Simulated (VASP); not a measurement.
## Li2AlO: single point with PBE

Crystal: Li2AlO.

```
CELL_PARAMETERS angstrom
3.71116 0.00000 0.00000
-1.85558 3.21396 0.00000
0.00000 0.00000 3.92659
ATOMIC_POSITIONS crystal
Li 0.33333 0.66667 0.50000
Li 0.66667 0.33333 0.50000
Al 0.00000 0.00000 0.00000
O 0.00000 0.00000 0.50000
```

The cell was generated, and may not be a known phase.

```yaml
Program: VASP 6.6.1
Task: single point
Functional: PBE
Potentials_or_basis: VASP PAW PBE potentials, release 64 (Li_sv, Al, O)
Cutoff: 750 eV
k_mesh: 6 × 6 × 6
Occupations: gaussian, width 0.2 eV
Spin: no spin polarisation
Dipole_correction: no
Further_INCAR_settings: ALGO = Normal; EDIFF = 1e-06; NBANDS = 16
```

* Pressure: -0.1 GPa
* Band gap on the k mesh: zero (an odd number of electrons rules out a gap without spin polarisation)

Stress tensor (GPa, compression positive):
```
-0.33  0.00  0.00
 0.00 -0.33  0.00
 0.00  0.00  0.45
```

Levels at points of the mesh, in eV from the Fermi level:
```csv
k point,band 4,band 5,band 6,band 7,band 8,band 9,band 10,band 11
"(0.00, 0.00, 0.00)",-7.69,-6.05,-6.05,-5.69,3.15,3.34,3.34,6.11
"(0.50, 0.00, 0.00)",-7.32,-7.29,-6.61,-2.68,-0.85,2.77,3.49,4.00
"(0.00, 0.00, 0.50)",-9.58,-5.95,-5.95,-2.69,0.90,4.53,4.53,4.75
"(0.50, 0.00, 0.50)",-8.53,-6.76,-6.44,-3.12,-0.18,2.63,2.69,4.85
```

Wall time 26 s on 1 thread of Intel Xeon 8481C (shared host), peak memory 0.21 GiB.
